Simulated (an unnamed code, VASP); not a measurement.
**One calculation of WSeS, two programs**

```
S W Se
1.0
     3.14911    0.00000    0.00000
    -1.57456    2.72721    0.00000
     0.00000    0.00000   24.52000
S W Se
1 1 1
Direct
  0.00000 0.00000 0.55297
  0.33333 0.66667 0.61603
  0.00000 0.00000 0.68641
```

Alike in both runs: task single point; functional PBEsol; dispersion D3(BJ); k mesh 12 × 12 × 1; occupations gaussian, width 0.04 eV; no spin polarisation.

```csv
,VASP,unnamed code
version,VASP 6.6.1,unnamed code
potentials or method,"VASP PAW PBE potentials, release 64 (S, W_sv, Se), cutoff 400 eV","scalar-relativistic, plane waves, PAW"
valence electrons in the cell,26,36
```

The unnamed code gave:

```
gap on the k mesh at the Fermi level (eV) : 1.75
least direct gap on the mesh (eV)         : 2.09
rms of the force components (eV/Å)        : 0.053
```

Q: Estimate VASP's values.

A: gap on the k mesh at the Fermi level (eV): 1.75; least direct gap on the mesh (eV): 2.09; rms of the force components (eV/Å): 0.057.

VASP's potentials were made for PBE, not for PBEsol, and the unnamed code warns of the same on its side. Atom by atom the forces differ by 0.028 eV/Å (rms over components). VASP's potentials hold 26 valence electrons a cell and the unnamed code's 36, so a difference there can come from the potentials and not from the codes. The unnamed code's warnings: xc potential rough in thin density.

Spin-orbit coupling is off throughout.

How long it took:

- unnamed code: 9.3 s of wall time on 2 threads of an Intel Xeon Platinum 8259CL (Skylake/Cascade Lake), started by `dft run input.yaml --threads 2 --pin off --max-ram 5120MiB --backend cpu --events-out ev --progress --plain --runs-dir out`.

Each run was timed once on a host shared with other jobs, which can slow it. A run may also have computed things that aren't shown. The unnamed code was a development build.
